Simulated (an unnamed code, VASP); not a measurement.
**Two plane-wave programs on TiCuF4**

```
Ti Cu F
1.0
     5.08016    0.00000    0.00000
     0.00000    5.08016    0.00000
     0.00000    0.00000    4.10566
Ti Cu F
1 1 4
Direct
  0.50000 0.50000 0.00000
  0.00000 0.00000 0.00000
  0.26548 0.26548 0.80323
  0.73452 0.73452 0.80323
  0.26548 0.73452 0.19677
  0.73452 0.26548 0.19677
```

Alike in both runs: task single point; functional PBE; k mesh 4 × 4 × 4; occupations gaussian, width 0.1 eV; collinear spin.

|  | VASP | unnamed code |
| --- | --- | --- |
| version | VASP 6.6.1 | unnamed code |
| potentials or method | VASP PAW PBE potentials, release 64 (Ti_sv, Cu, F) | scalar-relativistic, plane waves, PAW |
| plane-wave cutoff (eV) | 600 | 420 |
| valence electrons in the cell | 51 | 59 |

```tsv
	VASP	unnamed code	unnamed code less VASP
gap on the k mesh at the Fermi level (eV)	none	none	-
pressure (GPa)	0.0	0.8	+0.73
traceless stress, the component that is largest in VASP (GPa)	-1.91	-1.11	+0.798
rms of the force components (eV/Å)	0.046	0.023	-0.0231
net moment per atom (μB)	0.00	0.16	+0.162
size of the moment on the site where the two differ most (μB)	0.00	0.59	+0.586
```

The net moments are unlike, so the other rows may belong to different states. Site moments also hang on the region over which each program counts them. Atom by atom the forces differ by 0.058 eV/Å (rms over components). A gap of «none» marks a metal or a gap that the smearing closes. VASP's potentials hold 51 valence electrons a cell and the unnamed code's 59, so a difference there can come from the potentials and not from the codes.

The k mesh is coarse, so the values compare programs but aren't converged.

Time and hardware:

- unnamed code: 26 s of wall time on 1 thread of an Arm Neoverse V1, started by `dft run input.yaml --threads 1 --pin off --max-ram 2560MiB --backend cpu --events-out ev --progress --plain --runs-dir out`.

Each run was timed once on a host shared with other jobs, which can slow it. A run may also have computed things that aren't shown. The unnamed code was a development build. These times show the scale of the cost.
